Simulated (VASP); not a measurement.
# SiC3 (R-3m) in VASP: further runs

Runs on SiC3. Level: PBE. Tasks: relaxation of cell and atoms, single point.

Everything below comes from runs of VASP 6.6.1. Logs are shortened: lines on timing, memory, paths and dates and some standing lists are left out, and cuts for length are marked.

### Step 1. The cell of the first run

Symmetry: R-3m, No. 166, trigonal system. Conventional cell: a = 5.631 Å, b = 5.631 Å, c = 10.014 Å, α = 90.00°, β = 90.00°, γ = 120.00°. Within 2.5 Å of Si (site symmetry 3m) lie 3 C at 1.88 Å and 1 Si at 2.46 Å. C (site symmetry m) has 2 C at 1.42 Å and 1 Si at 1.88 Å within 1.9 Å.

### Step 2. Relaxation of cell and atoms, PBE

INCAR reads:

```
SYSTEM = SiC3
PREC = Accurate ; ENCUT = 600
EDIFF = 1E-7 ; ISMEAR = 0
SIGMA = 0.02 ; LREAL = .FALSE.
LASPH = .TRUE. ; NELM = 80
ALGO = Normal ; ISIF = 3
LWAVE = .FALSE. ; LCHARG = .FALSE.
GGA = PE ; IBRION = 2
NSW = 100 ; EDIFFG = -0.01
```

KPOINTS reads:

```
regular mesh
0
G
  6 6 6
  0 0 0
```

POSCAR reads:

```
SiC3
1.0
    2.8152749753      1.6253997649      3.3379972718
   -2.8152749753      1.6253997649      3.3379972718
    0.0000000000     -3.2507995297      3.3379972718
Si C
2 6
Direct
    0.6227292568      0.6227292568      0.6227292568
    0.3772707432      0.3772707432      0.3772707432
    0.7091408619      0.1460718280      0.1460718280
    0.8539281720      0.2908591381      0.8539281720
    0.1460718280      0.7091408619      0.1460718280
    0.2908591381      0.8539281720      0.8539281720
    0.1460718280      0.1460718280      0.7091408619
    0.8539281720      0.8539281720      0.2908591381
```

Potentials or basis: VASP PAW PBE potentials, release 64 (Si, C).

Started as:

```console
$ cat potpaw_PBE.64/Si/POTCAR potpaw_PBE.64/C/POTCAR > POTCAR
$ mpirun -np 1 vasp_std > vasp.out
```

OUTCAR:

```text
SYSTEM = SiC3
   PREC = Accurate
   ENCUT = 600
   EDIFF = 1E-7
   ISMEAR = 0
   LREAL = .FALSE.
   LASPH = .TRUE.
   NELM = 80
   ISIF = 3
   GGA = PE
   IBRION = 2
   NSW = 100
   EDIFFG = -0.01

 ion  position               nearest neighbor table
   1  0.623  0.623  0.623-   4 1.88   6 1.88   8 1.88   2 2.46
   2  0.377  0.377  0.377-   3 1.88   5 1.88   7 1.88   1 2.46
   3  0.709  0.146  0.146-   8 1.42   4 1.42   2 1.88
   4  0.854  0.291  0.854-   7 1.42   3 1.42   1 1.88
   5  0.146  0.709  0.146-   8 1.42   6 1.42   2 1.88
   6  0.291  0.854  0.854-   7 1.42   5 1.42   1 1.88
   7  0.146  0.146  0.709-   4 1.42   6 1.42   2 1.88
   8  0.854  0.854  0.291-   3 1.42   5 1.42   1 1.88

  LATTYP: Found a trigonal (rhomboedric) cell.
 ALAT       =     4.6593908796
 COS(alpha) =     0.2698478892

  Lattice vectors:

 A1 = (   2.8152749753,   1.6253997649,   3.3379972718)
 A2 = (  -2.8152749753,   1.6253997649,   3.3379972718)
 A3 = (   0.0000000000,  -3.2507995297,   3.3379972718)

Analysis of symmetry for initial positions (statically):
=====================================================================
 Subroutine PRICEL returns:
 Original cell was already a primitive cell.

 Routine SETGRP: Setting up the symmetry group for a
 trigonal (rhombohedral) supercell.

 Subroutine GETGRP returns: Found 12 space group operations
 (whereof 12 operations were pure point group operations)
 out of a pool of 12 trial point group operations.

The static configuration has the point symmetry D_3d.

Analysis of symmetry for dynamics (positions and initial velocities):
=====================================================================
 Subroutine PRICEL returns:
 Original cell was already a primitive cell.

 Routine SETGRP: Setting up the symmetry group for a
 trigonal (rhombohedral) supercell.

 Subroutine GETGRP returns: Found 12 space group operations
 (whereof 12 operations were pure point group operations)
 out of a pool of 12 trial point group operations.

The dynamic configuration has the point symmetry D_3d.

 Subroutine INISYM returns: Found 12 space group operations
 (whereof 12 operations are pure point group operations),
 and found     1 'primitive' translations

----------------------------------------------------------------------------------------

                                     Primitive cell

  volume of cell :      91.6470

  direct lattice vectors                    reciprocal lattice vectors
     2.815274975  1.625399765  3.337997272     0.177602545  0.102538877  0.099860277
    -2.815274975  1.625399765  3.337997272    -0.177602545  0.102538877  0.099860277
     0.000000000 -3.250799530  3.337997272     0.000000000 -0.205077754  0.099860277

  length of vectors
     4.659390880  4.659390880  4.659390880     0.228098576  0.228098576  0.228098576

  position of ions in fractional coordinates (direct lattice)
     0.622729257  0.622729257  0.622729257
     0.377270743  0.377270743  0.377270743
     0.709140862  0.146071828  0.146071828
     0.853928172  0.290859138  0.853928172
     0.146071828  0.709140862  0.146071828
     0.290859138  0.853928172  0.853928172
     0.146071828  0.146071828  0.709140862
     0.853928172  0.853928172  0.290859138

  ion indices of the primitive-cell ions
   primitive index   ion index
                 1           1
                 2           2
                 3           3
                 4           4
                 5           5
                 6           6
                 7           7
                 8           8

----------------------------------------------------------------------------------------

 KPOINTS: regular mesh

Automatic generation of k-mesh.
 Grid dimensions read from file:
 generate k-points for:    6    6    6

 Generating k-lattice:

  Cartesian coordinates                     Fractional coordinates (reciprocal lattice)
     0.029600424  0.017089813  0.016643380     0.166666667  0.000000000  0.000000000
    -0.029600424  0.017089813  0.016643380     0.000000000  0.166666667  0.000000000
     0.000000000 -0.034179626  0.016643380    -0.000000000 -0.000000000  0.166666667

  Length of vectors
     0.038016429  0.038016429  0.038016429

  Shift w.r.t. Gamma in fractional coordinates (k-lattice)
     0.000000000  0.000000000  0.000000000

 Subroutine IBZKPT returns following result:
 ===========================================

 Found     32 irreducible k-points:

 Following reciprocal coordinates:
            Coordinates               Weight
  0.000000  0.000000  0.000000      1.000000
  0.166667  0.000000  0.000000      6.000000
  0.333333  0.000000  0.000000      6.000000
  0.500000  0.000000  0.000000      3.000000
  0.166667  0.166667  0.000000      6.000000
  0.333333  0.166667  0.000000     12.000000
[... 16 lines left out ...]
  0.500000  0.500000  0.166667      6.000000
 -0.333333  0.500000  0.166667     12.000000
 [... further k-points ...]
   k-points           NKPTS =     32   k-points in BZ     NKDIM =     32   number of bands    NBANDS=     21
   number of dos      NEDOS =    301   number of ions     NIONS =      8
   total plane-waves  NPLWV =  64000
   dimension x,y,z NGX =    40 NGY =   40 NGZ =   40
   dimension x,y,z NGXF=    80 NGYF=   80 NGZF=   80
   ions per type =               2   6
   NGX,Y,Z   is equivalent  to a cutoff of  14.27, 14.27, 14.27 a.u.
   NGXF,Y,Z  is equivalent  to a cutoff of  28.54, 28.54, 28.54 a.u.
 SYSTEM =  SiC3
   PREC   = accura    normal or accurate (medium, high low for compatibility)
   ISTART =      0    job   : 0-new  1-cont  2-samecut
   ICHARG =      2    charge: 1-file 2-atom 10-const
   ISPIN  =      1    spin polarized calculation?
   LNONCOLLINEAR =      F non collinear calculations
   LSORBIT =      F    spin-orbit coupling
   LASPH  =      T    aspherical Exc in radial PAW
   ENCUT  =  600.0 eV  44.10 Ry    6.64 a.u.   9.31  9.31  9.31*2*pi/ulx,y,z
   NELM   =     80;   NELMIN=  2; NELMDL= -5     # of ELM steps
   EDIFF  = 0.1E-06   stopping-criterion for ELM
   LREAL  =      F    real-space projection
   EDIFFG = -.1E-01   stopping-criterion for IOM
   NSW    =    100    number of steps for IOM
   IBRION =      2    ionic relax: 0-MD 1-quasi-New 2-CG
   NFREE  =      1    steps in history (QN), initial steepest desc. (CG)
   ISIF   =      3    stress and relaxation
   ISYM   =      2    0-nonsym 1-usesym 2-fastsym
   POTIM  = 0.5000    time-step for ionic-motion
   TEBEG  =    0.0;   TEEND  =   0.0 temperature during run
   PSTRESS=    0.0 pullay stress
   NELECT =      32.0000    total number of electrons
   NUPDOWN=      -1.0000    fix difference up-down
   EMIN   =  10.00;   EMAX   =-10.00  energy-range for DOS
   EFERMI =   0.00;   METHOD = LEGACY
   ISMEAR =     0;   SIGMA  =   0.02  broadening in eV -4-tet -1-fermi 0-gaus
   EFERMI_NEDOS =   21; number of points for ismear=-14 and -15
   IALGO  =     38    algorithm
   IMIX   =      4    mixing-type and parameters
     AMIX     =   0.40;   BMIX     =  1.00
     AMIX_MAG =   1.60;   BMIX_MAG =  1.00
  volume/ion in A,a.u.               =      11.46        77.31
  Fermi-wavevector in a.u.,A,eV,Ry     =   1.152795  2.178467 18.081276  1.328936
  Thomas-Fermi vector in A             =   2.289444
   LORBIT       =      0    0 simple, 1 ext, 2 COOP (PROOUT), +10 PAW based schemes
   GGA     = PE    functional components
   LHFCALC =     F    Hartree Fock is set to
   AEXX    =    0.0000 exact exchange contribution
   IVDW    =     0    specifies the selected vdW correction
   LEPSILON=     F    determine dielectric tensor
   LRPA    =     F    only Hartree local field effects (RPA)
 conjugate gradient relaxation of ions
 non-spin polarized calculation
 Gauss-broadening in eV      SIGMA  =   0.02
  energy-cutoff  :      600.00
  volume of cell :       91.65
 maximum number of plane-waves:      3088
 NGX is ok and might be reduce to    40

--------------------------------------- Ionic step        1  -------------------------------------------

 number of electron      32.0000001 magnetization

 Free energy of the ion-electron system (eV)
  ---------------------------------------------------
  ext. energy  EPLUGINS =         0.00000000
  ---------------------------------------------------
  free energy    TOTEN  =       -63.78509893 eV

  energy without entropy =      -63.78509893  energy(sigma->0) =      -63.78509893

------------------------ aborting loop because EDIFF is reached ----------------------------------------

  FORCE on cell =-STRESS in cart. coord.  units (eV):
  Direction    XX          YY          ZZ          XY          YZ          ZX
  --------------------------------------------------------------------------------------
  -------------------------------------------------------------------------------------
  Total       -0.0202751     -0.0202751     -0.2342683     -0.0000000     -0.0000000      0.0000000
  in kB       -0.3544500     -0.3544500     -4.0954894     -0.0000000     -0.0000000      0.0000000
  external PRESSURE =      -1.6014631 kB  Pullay stress =       0.0000000 kB
[... 107 lines left out ...]
  FREE ENERGIE OF THE ION-ELECTRON SYSTEM (eV)
  ---------------------------------------------------
  free  energy   TOTEN  =       -63.7853704486 eV

  energy  without entropy=      -63.7853704486  energy(sigma->0) =      -63.78537045

 E-fermi :   4.9492     XC(G=0):  -9.9976

 val. band max:        4.8459819963   @ k =   0.5000   0.5000   0.0000
 cond. band min:       5.7339266138   @ k =   0.0000   0.0000   0.0000
 fundamental gap:      0.8879446175
 Fermi energy:         4.9491759728

 k-point     1 :       0.0000    0.0000    0.0000
  band No.  band energies     occupation
      1     -12.3437      2.00000
      2      -8.7313      2.00000
      3      -8.7313      2.00000
      4      -5.5975      2.00000
      5      -5.5975      2.00000
      6      -5.5058      2.00000
[... 565 lines left out ...]
     20      10.0342      0.00000
     21      10.6364      0.00000

 [... further k-points ...]

[... ionic steps 4 to 7 ...]

--------------------------------------- Ionic step        8  -------------------------------------------

 number of electron      32.0000001 magnetization

------------------------ aborting loop because EDIFF is reached ----------------------------------------
[... 79 lines left out ...]
--------------------------------------- Ionic step       10  -------------------------------------------

 number of electron      32.0000000 magnetization

 Free energy of the ion-electron system (eV)
  ---------------------------------------------------
  ext. energy  EPLUGINS =         0.00000000
  ---------------------------------------------------
  free energy    TOTEN  =       -63.78585426 eV

  energy without entropy =      -63.78585426  energy(sigma->0) =      -63.78585426

 E-fermi :   4.9614     XC(G=0): -10.0034

 val. band max:        4.8581100336   @ k =   0.5000   0.5000   0.0000
 cond. band min:       5.7428816242   @ k =   0.0000   0.0000   0.0000
 fundamental gap:      0.8847715906
 Fermi energy:         4.9614221578

 k-point     1 :       0.0000    0.0000    0.0000
  band No.  band energies     occupation
      1     -12.3355      2.00000
      2      -8.7231      2.00000
      3      -8.7231      2.00000
      4      -5.5881      2.00000
      5      -5.5881      2.00000
      6      -5.4979      2.00000
[... 565 lines left out ...]
     20      10.0403      0.00000
     21      10.6395      0.00000

 [... further k-points ...]
[... 5 lines left out ...]
  --------------------------------------------------------------------------------------
  -------------------------------------------------------------------------------------
  Total       -0.0022501     -0.0022501      0.0022695      0.0000000      0.0000000     -0.0000000
  in kB       -0.0395411     -0.0395411      0.0398808      0.0000000      0.0000000     -0.0000000
  external PRESSURE =      -0.0130672 kB  Pullay stress =       0.0000000 kB
[... 23 lines left out ...]
  FREE ENERGIE OF THE ION-ELECTRON SYSTEM (eV)
  ---------------------------------------------------
  free  energy   TOTEN  =       -63.7858542585 eV

  energy  without entropy=      -63.7858542585  energy(sigma->0) =      -63.78585426

 reached required accuracy - stopping structural energy minimisation
```

Run time: 8.3 min. Hardware: 1 thread of Intel Xeon 6975P-C (Granite Rapids), shared host; peak memory 0.26 GiB.

Results:

```
Free energy                           : -63.7859 eV
Relaxed volume                        : 11.40 Å³/atom
Relaxed cell                          : a = 4.647 Å, b = 4.647 Å, c = 4.647 Å, α = 74.58°, β = 74.58°, γ = 74.58°
Space group after relaxing (to 0.1 Å) : R-3m (No. 166)
Energy gained by relaxing             : 0.1 meV/atom
Ionic steps                           : 10
Pressure after relaxing               : 0.0 GPa
Largest force after relaxing          : 0.006 eV/Å
Band gap on the k mesh                : 0.88 eV (least direct gap 1.75 eV)
```

Forces on the atoms (eV/Å):
```
Si   0.000  0.000  0.006
Si   0.000  0.000 -0.006
C    0.001  0.001  0.000
C    0.001 -0.001  0.000
C   -0.001  0.001  0.000
C   -0.001 -0.001  0.000
C    0.000 -0.001  0.000
C    0.000  0.001  0.000
```

The path:
```tsv
step	energy change (eV)	largest force (eV/Å)	pressure (GPa)	volume (Å³)
1	0.0000	0.0396	-0.16	91.65
2	-0.0002	0.0607	-0.22	91.50
3	-0.0003	0.0255	-0.20	91.55
4	-0.0005	0.0097	0.18	91.30
5	-0.0005	0.0104	0.16	91.31
6	-0.0007	0.0102	0.09	91.24
7	-0.0007	0.0156	0.02	91.15
8	-0.0007	0.0154	0.02	91.16
9	-0.0007	0.0151	0.02	91.16
10	-0.0008	0.0057	0.00	91.17
```

Final structure:
```
Si C
1.0
     2.81532    1.62543    3.32066
    -2.81532    1.62543    3.32066
     0.00000   -3.25085    3.32066
Si C
2 6
Direct
  0.62310 0.62310 0.62310
  0.37690 0.37690 0.37690
  0.70896 0.14606 0.14606
  0.85394 0.29104 0.85394
  0.14606 0.70896 0.14606
  0.29104 0.85394 0.85394
  0.14606 0.14606 0.70896
  0.85394 0.85394 0.29104
```

### Step 3. Single point, PBE

INCAR reads:

```
SYSTEM = SiC3
  PREC = Accurate
  ENCUT = 600
  EDIFF = 1E-6
  ISMEAR = 0
  SIGMA = 0.2
  LREAL = .False.
  LASPH = .True.
  NELM = 120
  ALGO = Normal
  ISIF = 2
  LWAVE = .False.
  LCHARG = .False.
  GGA = PE
  NBANDS = 16
  GGA_COMPAT = .False.
```

KPOINTS reads:

```
Automatic mesh
0
Gamma
  9 9 9
  0 0 0
```

POSCAR reads:

```
SiC3
1.0
    1.2592964351      0.7270551358      6.0737633892
   -1.2592964351      0.7270551358      6.0737633892
    0.0000000000     -1.4541102716      6.0737633892
Si C
1 3
Direct
    0.0000000000      0.0000000000      0.0000000000
    0.2161768457      0.2161768457      0.2161768457
    0.5000000000      0.5000000000      0.5000000000
    0.7838231543      0.7838231543      0.7838231543
```

Potentials or basis: VASP PAW PBE potentials, release 64 (Si, C).

Started as:

```console
$ cat potpaw_PBE.64/Si/POTCAR potpaw_PBE.64/C/POTCAR > POTCAR
$ mpirun -np 1 vasp_std > vasp.out
```

Run time: 5 min. Hardware: 1 thread of Intel Xeon 8481C, shared host; peak memory 0.33 GiB.

Results (log left out):

```
Free energy            : -24.1321 eV
Pressure               : -0.4 GPa
Largest force          : 0.009 eV/Å
Band gap on the k mesh : zero (bands 8 and 9 overlap by 3.45 eV)
```

Forces in eV/Å, atoms in the order of the input:
```
Si   0.000  0.000  0.000
C    0.000  0.000  0.009
C    0.000  0.000  0.000
C    0.000  0.000 -0.009
```

Stress tensor (GPa, compression positive):
```
-0.27  0.00  0.00
 0.00 -0.27  0.00
 0.00  0.00 -0.64
```

Levels at points of the mesh, in eV from the Fermi level:
| k point | band 5 | band 6 | band 7 | band 8 | band 9 | band 10 | band 11 | band 12 |
| --- | --- | --- | --- | --- | --- | --- | --- | --- |
| (0.00, 0.00, 0.00) | -3.98 | -1.37 | -1.37 | 1.62 | 1.62 | 5.95 | 7.17 | 7.17 |

The gap in the log of VASP goes by the Fermi energy; the results here count the filled bands.